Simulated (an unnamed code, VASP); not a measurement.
**One calculation of SiGeS3, two programs**

```
Si Ge S
1.0
     3.40393    0.00000    0.00000
     0.00000    3.25754    6.48102
     0.00000   -3.25754    6.48102
Si Ge S
1 1 3
Direct
  0.00000 0.06046 0.06046
  0.50000 0.56345 0.56345
  0.50000 0.95456 0.95456
  0.00000 0.89137 0.42216
  0.00000 0.42216 0.89137
```

Alike in both runs: functional PBE; k mesh 8 × 6 × 6; no spin polarisation.

The unnamed code relaxed the structure, and its values are those at the end. VASP's run is a single point on that final structure, the one shown.

|  | VASP | unnamed code |
| --- | --- | --- |
| version | VASP 6.6.1 | unnamed code |
| potentials or method | VASP PAW PBE potentials, release 64 (Si, Ge_d, S), cutoff 500 eV | scalar-relativistic, plane waves, PAW |
| occupations | gaussian, width 0.01 eV | fixed |
| valence electrons in the cell | 36 | 36 |

|  | VASP | unnamed code | unnamed code less VASP |
| --- | --- | --- | --- |
| gap on the k mesh at the Fermi level (eV) | 1.67 | 1.66 | -0.005 |
| least direct gap on the mesh (eV) | 1.76 | 1.76 | 0.000 |
| pressure (GPa) | -0.1 | 0.0 | +0.14 |
| rms of the force components (eV/Å) | 0.015 | 0.000 | -0.0147 |

Cost of the runs:

|  | unnamed code | VASP |
| --- | --- | --- |
| wall time | 5.2 min | not given |
| run on | 1 thread | 1 core |
| processor | Intel Xeon at 2.5 GHz (Skylake/Cascade Lake) | Intel Xeon 8259CL |
| launch command | `dft run input.yaml --threads 1 --pin off --max-ram 2560MiB --backend cpu --events-out ev --progress --plain --runs-dir out` | `mpirun -np 1 vasp_std > vasp.out` |

Each time is that of a single run on a shared host, so it is rough. The unnamed code's time covers its whole relaxation, of 9 steps. The unnamed code was a development build.
